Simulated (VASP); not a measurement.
Input of a VASP 6.6.1 run:

The input INCAR:

```
PREC = Accurate
ENCUT = 600
EDIFF = 1E-6
ISMEAR = 0
SIGMA = 0.1
LREAL = F
LASPH = T
NELM = 200
ALGO = Normal
ISIF = 2
LWAVE = F
LCHARG = T
ISPIN = 2
MAGMOM = 0.78
LORBIT = 11
LMAXMIX = 4
LELF = T
LVHAR = T
NBANDS = 15
GGA_COMPAT = F
```

File KPOINTS:

```
regular mesh
0
Gamma
  20 20 20
```

POSCAR

```
Ni
1.0
    0.0000000000      1.7121891519      1.7121891519
    1.7121891519      0.0000000000      1.7121891519
    1.7121891519      1.7121891519      0.0000000000
Ni
1
Direct
    0.0000000000      0.0000000000      0.0000000000
```

Potentials or basis: VASP PAW LDA potentials, release 64 (Ni).

Run with:

```sh
$ cat potpaw_LDA.64/Ni/POTCAR > POTCAR
$ mpirun -np 1 vasp_std > vasp.out
```

Estimate the site moments.

Ni +0.60 μB.

Predict the pressure.

-0.3 GPa.

Predict the net moment.

0.60 μB per cell.

Timing: the LDA single point behind this took 99 s on one MPI rank of Intel Xeon 8481C. The host was shared with other jobs, which can slow a run.
